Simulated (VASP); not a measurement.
# MgO (I4/mmm) in VASP: further runs, part 2 of 2

VASP 6.6.1. The steps go on from the part before.

### Step 5. Single point, LDA

INCAR

```
PREC = Accurate
ENCUT = 600
EDIFF = 1E-6
ISMEAR = 0
SIGMA = 0.01
LREAL = F
LASPH = T
NELM = 120
ALGO = Normal
ISIF = 2
LWAVE = F
LCHARG = F
GGA = CA
NBANDS = 11
GGA_COMPAT = F
```

KPOINTS

```
Automatic mesh
0
Gamma
  8 8 8
```

POSCAR

```
MgO
1.0
    0.0000000000      2.1011303085      2.0683016842
    2.1011303085      0.0000000000      2.0683016842
    2.1011303085      2.1011303085      0.0000000000
Mg O
1 1
Direct
    0.0000000000      0.0000000000      0.0000000000
    0.5000000000      0.5000000000      0.5000000000
```

Potentials or basis: VASP PAW LDA potentials, release 64 (Mg, O).

Command:

```console
> cat potpaw_LDA.64/Mg/POTCAR potpaw_LDA.64/O/POTCAR > POTCAR
> mpirun -np 1 vasp_std > vasp.out
```

OUTCAR:

```text
PREC = Accurate
   ENCUT = 600
   EDIFF = 1E-6
   ISMEAR = 0
   LREAL = F
   LASPH = T
   NELM = 120
   ISIF = 2
   GGA = CA

 ion  position               nearest neighbor table
   1  0.000  0.000  0.000-   2 2.07   2 2.07   2 2.10   2 2.10   2 2.10   2 2.10
   2  0.500  0.500  0.500-   1 2.07   1 2.07   1 2.10   1 2.10   1 2.10   1 2.10

  LATTYP: Found a body centered tetragonal cell.
 ALAT       =     2.9714469786
 C/A-ratio  =     1.3921175098

  Lattice vectors:

 A1 = (   0.0000000000,  -2.1011303085,  -2.0683016842)
 A2 = (   0.0000000000,   2.1011303085,  -2.0683016842)
 A3 = (   2.1011303085,   0.0000000000,   2.0683016842)

Analysis of symmetry for initial positions (statically):
=====================================================================
 Subroutine PRICEL returns:
 Original cell was already a primitive cell.

 Routine SETGRP: Setting up the symmetry group for a
 body centered tetragonal supercell.

 Subroutine GETGRP returns: Found 16 space group operations
 (whereof 16 operations were pure point group operations)
 out of a pool of 16 trial point group operations.

The static configuration has the point symmetry D_4h.

Analysis of symmetry for dynamics (positions and initial velocities):
=====================================================================
 Subroutine PRICEL returns:
 Original cell was already a primitive cell.

 Routine SETGRP: Setting up the symmetry group for a
 body centered tetragonal supercell.

 Subroutine GETGRP returns: Found 16 space group operations
 (whereof 16 operations were pure point group operations)
 out of a pool of 16 trial point group operations.

The dynamic configuration has the point symmetry D_4h.

 Subroutine INISYM returns: Found 16 space group operations
 (whereof 16 operations are pure point group operations),
 and found     1 'primitive' translations

----------------------------------------------------------------------------------------

                                     Primitive cell

  volume of cell :      18.2621

  direct lattice vectors                    reciprocal lattice vectors
     0.000000000  2.101130309  2.068301684    -0.237967154  0.237967154  0.241744231
     2.101130309  0.000000000  2.068301684     0.237967154 -0.237967154  0.241744231
     2.101130309  2.101130309  0.000000000     0.237967154  0.237967154 -0.241744231

  length of vectors
     2.948325021  2.948325021  2.971446979     0.414363374  0.414363374  0.414363374

  position of ions in fractional coordinates (direct lattice)
     0.000000000  0.000000000  0.000000000
     0.500000000  0.500000000  0.500000000

  ion indices of the primitive-cell ions
   primitive index   ion index
                 1           1
                 2           2

----------------------------------------------------------------------------------------

 KPOINTS: Automatic mesh

Automatic generation of k-mesh.
 Grid dimensions read from file:
 generate k-points for:    8    8    8

 Generating k-lattice:

  Cartesian coordinates                     Fractional coordinates (reciprocal lattice)
    -0.029745894  0.029745894  0.030218029     0.125000000  0.000000000  0.000000000
[... 38 lines left out ...]
  0.250000  0.000000  0.125000     16.000000
  0.375000 -0.000000  0.125000     16.000000
 [... further k-points ...]
   k-points           NKPTS =     59   k-points in BZ     NKDIM =     59   number of bands    NBANDS=     11
   number of dos      NEDOS =    301   number of ions     NIONS =      2
   total plane-waves  NPLWV =  13824
   dimension x,y,z NGX =    24 NGY =   24 NGZ =   24
   dimension x,y,z NGXF=    48 NGYF=   48 NGZF=   48
   ions per type =               1   1
   NGX,Y,Z   is equivalent  to a cutoff of  13.53, 13.53, 13.43 a.u.
   NGXF,Y,Z  is equivalent  to a cutoff of  27.07, 27.07, 26.85 a.u.
 SYSTEM =  unknown system
   PREC   = accura    normal or accurate (medium, high low for compatibility)
   ISTART =      0    job   : 0-new  1-cont  2-samecut
   ICHARG =      2    charge: 1-file 2-atom 10-const
   ISPIN  =      1    spin polarized calculation?
   LNONCOLLINEAR =      F non collinear calculations
   LSORBIT =      F    spin-orbit coupling
   LASPH  =      T    aspherical Exc in radial PAW
   ENCUT  =  600.0 eV  44.10 Ry    6.64 a.u.   5.89  5.89  5.93*2*pi/ulx,y,z
   NELM   =    120;   NELMIN=  2; NELMDL= -5     # of ELM steps
   EDIFF  = 0.1E-05   stopping-criterion for ELM
   LREAL  =      F    real-space projection
   EDIFFG = 0.1E-04   stopping-criterion for IOM
   NSW    =      0    number of steps for IOM
   IBRION =     -1    ionic relax: 0-MD 1-quasi-New 2-CG
   NFREE  =      0    steps in history (QN), initial steepest desc. (CG)
   ISIF   =      2    stress and relaxation
   ISYM   =      2    0-nonsym 1-usesym 2-fastsym
   POTIM  = 0.5000    time-step for ionic-motion
   TEBEG  =    0.0;   TEEND  =   0.0 temperature during run
   PSTRESS=    0.0 pullay stress
   NELECT =       8.0000    total number of electrons
   NUPDOWN=      -1.0000    fix difference up-down
   EMIN   =  10.00;   EMAX   =-10.00  energy-range for DOS
   EFERMI =   0.00;   METHOD = LEGACY
   ISMEAR =     0;   SIGMA  =   0.01  broadening in eV -4-tet -1-fermi 0-gaus
   EFERMI_NEDOS =   21; number of points for ismear=-14 and -15
   IALGO  =     38    algorithm
   IMIX   =      4    mixing-type and parameters
     AMIX     =   0.40;   BMIX     =  1.00
     AMIX_MAG =   1.60;   BMIX_MAG =  1.00
  volume/ion in A,a.u.               =       9.13        61.62
  Fermi-wavevector in a.u.,A,eV,Ry     =   1.243335  2.349563 21.033005  1.545882
  Thomas-Fermi vector in A             =   2.377650
   LORBIT       =      0    0 simple, 1 ext, 2 COOP (PROOUT), +10 PAW based schemes
   GGA     = CA    functional components
   LHFCALC =     F    Hartree Fock is set to
   AEXX    =    0.0000 exact exchange contribution
   IVDW    =     0    specifies the selected vdW correction
   LEPSILON=     F    determine dielectric tensor
   LRPA    =     F    only Hartree local field effects (RPA)
 non-spin polarized calculation
 Gauss-broadening in eV      SIGMA  =   0.01
  energy-cutoff  :      600.00
  volume of cell :       18.26
 maximum number of plane-waves:       622
   NGX = 11   NGY = 11   NGZ = 11

 number of electron       8.0000003 magnetization

 Free energy of the ion-electron system (eV)
  ---------------------------------------------------
  ext. energy  EPLUGINS =         0.00000000
  ---------------------------------------------------
  free energy    TOTEN  =       -13.44129401 eV

  energy without entropy =      -13.44129401  energy(sigma->0) =      -13.44129401

 E-fermi :   3.2391     XC(G=0): -11.7015

 val. band max:        3.0640857891   @ k =   0.0000   0.0000   0.0000
 cond. band min:       7.9333067080   @ k =   0.0000   0.0000   0.0000
 fundamental gap:      4.8692209189
 Fermi energy:         3.2390656093

 k-point     1 :       0.0000    0.0000    0.0000
  band No.  band energies     occupation
      1     -14.0698      2.00000
      2       3.0286      2.00000
      3       3.0641      2.00000
      4       3.0641      2.00000
      5       7.9333      0.00000
      6      18.6500      0.00000
      7      18.6500      0.00000
      8      18.8206      0.00000
      9      22.7917      0.00000
     10      24.1996      0.00000
     11      24.7277      0.00000
[... 309 lines left out ...]
 k-point    24 :       0.3750   -0.0000    0.1250
  band No.  band energies     occupation
      1     -12.9768      2.00000
      2      -0.6573      2.00000
      3       2.1439      2.00000
      4       2.3306      2.00000
      5      11.4023      0.00000
      6      14.9590      0.00000
      7      18.2931      0.00000
      8      19.9683      0.00000
      9      22.3300      0.00000
     10      25.5460      0.00000
     11      26.5078      0.00000

 [... further k-points ...]

------------------------ aborting loop because EDIFF is reached ----------------------------------------

  FORCE on cell =-STRESS in cart. coord.  units (eV):
  Direction    XX          YY          ZZ          XY          YZ          ZX
  --------------------------------------------------------------------------------------
  -------------------------------------------------------------------------------------
  Total       -0.6308984     -0.6308984     -0.2383611      0.0000000      0.0000000      0.0000000
  in kB      -55.3503241    -55.3503241    -20.9120264      0.0000000      0.0000000      0.0000000
  external PRESSURE =     -43.8708915 kB  Pullay stress =       0.0000000 kB

 VOLUME and BASIS-vectors are now :
 -----------------------------------------------------------------------------
  energy-cutoff  :      600.00
  volume of cell :       18.26
      direct lattice vectors                 reciprocal lattice vectors
     0.000000000  2.101130309  2.068301684    -0.237967154  0.237967154  0.241744231
     2.101130309  0.000000000  2.068301684     0.237967154 -0.237967154  0.241744231
     2.101130309  2.101130309  0.000000000     0.237967154  0.237967154 -0.241744231

 POSITION                                       TOTAL-FORCE (eV/Angst)
 -----------------------------------------------------------------------------------
      0.00000      0.00000      0.00000         0.000000     -0.000000      0.000000
      2.10113      2.10113      2.06830        -0.000000      0.000000     -0.000000
 -----------------------------------------------------------------------------------
    total drift:                               -0.000000     -0.000000      0.000000

  FREE ENERGIE OF THE ION-ELECTRON SYSTEM (eV)
  ---------------------------------------------------
  free  energy   TOTEN  =       -13.4412940109 eV

  energy  without entropy=      -13.4412940109  energy(sigma->0) =      -13.44129401
```

Wall time 11 s (1 thread of Intel Xeon 8481C, shared host); peak memory 0.14 GiB.

What came out:

- Free energy: -13.4413 eV
- Pressure: -4.4 GPa
- Band gap on the k mesh: 4.87 eV

Stress tensor (GPa, compression positive):
```
-5.54  0.00  0.00
 0.00 -5.54  0.00
 0.00  0.00 -2.09
```

Levels at points of the mesh, in eV from the valence-band top:
| k point | band 1 | band 2 | band 3 | band 4 | band 5 | band 6 | band 7 | band 8 | band 9 |
| --- | --- | --- | --- | --- | --- | --- | --- | --- | --- |
| (0.00, 0.00, 0.00) | -17.13 | -0.04 | 0.00 | 0.00 | 4.87 | 15.59 | 15.59 | 15.76 | 19.73 |
| (0.50, 0.00, 0.00) | -15.72 | -4.81 | -0.72 | -0.69 | 7.86 | 12.64 | 16.04 | 16.41 | 20.88 |
| (0.50, 0.50, 0.00) | -15.41 | -4.22 | -1.46 | -1.46 | 8.79 | 9.92 | 13.26 | 18.84 | 18.84 |
| (0.50, 0.00, 0.50) | -15.46 | -4.28 | -1.44 | -1.34 | 8.96 | 9.95 | 13.05 | 18.87 | 19.19 |

Caveat: the cell stands under tension.

### Step 6. Single point, LDA (strained cell)

INCAR

```
  ALGO = Normal
  EDIFF = 1E-6
  ENCUT = 600
  GGA = CA
  GGA_COMPAT = False
  ISIF = 2
  ISMEAR = 0
  LASPH = True
  LCHARG = False
  LREAL = False
  LWAVE = False
  NBANDS = 11
  NELM = 120
  PREC = Accurate
  SIGMA = 0.02
```

KPOINTS

```
k-points
0
Gamma
  8 8 8
```

POSCAR

```
MgO
1.0
    0.0000000000      2.1011303085      2.0678450759
    2.1011303085      0.0000000000      2.0678450759
    2.1011303085      2.1011303085      0.0000000000
Mg O
1 1
Direct
    0.0000000000      0.0000000000      0.0000000000
    0.5000000000      0.5000000000      0.5000000000
```

Potentials or basis: VASP PAW LDA potentials, release 64 (Mg, O).

Command:

```console
> cat potpaw_LDA.64/Mg/POTCAR potpaw_LDA.64/O/POTCAR > POTCAR
> mpirun -np 1 vasp_std > vasp.out
```

Run time: 5.5 s. Hardware: 1 thread of Intel Xeon 8481C, shared host; peak memory 0.14 GiB.

It converged, with:

- Free energy: -13.4413 eV
- Pressure: -4.3 GPa
- Band gap on the k mesh: 4.87 eV

Stress tensor (GPa, compression positive):
```
-5.51  0.00  0.00
 0.00 -5.51  0.00
 0.00  0.00 -2.01
```

Levels at points of the mesh, in eV from the valence-band top:
```
           k point  band 1  band 2  band 3  band 4  band 5  band 6  band 7  band 8  band 9
(0.00, 0.00, 0.00)  -17.14   -0.04    0.00    0.00    4.87   15.59   15.59   15.76   19.73
(0.50, 0.00, 0.00)  -15.72   -4.81   -0.72   -0.69    7.87   12.64   16.04   16.42   20.89
(0.50, 0.50, 0.00)  -15.41   -4.22   -1.46   -1.46    8.79    9.93   13.27   18.84   18.84
(0.50, 0.00, 0.50)  -15.46   -4.28   -1.44   -1.34    8.96    9.95   13.05   18.87   19.19
```

Caveat: the cell differs from its parent crystal (strained cell); the cell stands under tension.

### Step 7. Summary

```tsv
task	cell	cutoff (eV)	smearing	gap on the mesh (eV)	pressure (GPa)
relaxation of the atoms	atoms relaxed from a = 2.948, b = 2.948, c = 2.971 Å, angles 59.7, 59.7, 60.5°, 2 atoms	520	gaussian 0.02 eV	4.87	-4.1
single point	a = 2.949, b = 2.949, c = 2.971 Å, angles 59.7, 59.7, 60.5°, 2 atoms	600	gaussian 0.02 eV	4.87	-4.4
single point	a = 2.948, b = 2.948, c = 2.971 Å, angles 59.7, 59.7, 60.5°, 2 atoms	600	gaussian 0.01 eV	4.87	-4.4
single point	a = 2.948, b = 2.948, c = 2.971 Å, angles 59.7, 59.7, 60.5°, 2 atoms	600	gaussian 0.02 eV	4.87	-4.3
```

Alike in all rows: level LDA; potentials or basis VASP PAW LDA potentials, release 64 (Mg, O); no spin polarisation; k mesh 8 × 8 × 8.

Caveats: the cell stands under tension (at least some runs).

Absolute energies hang on the potentials; compare differences alone.
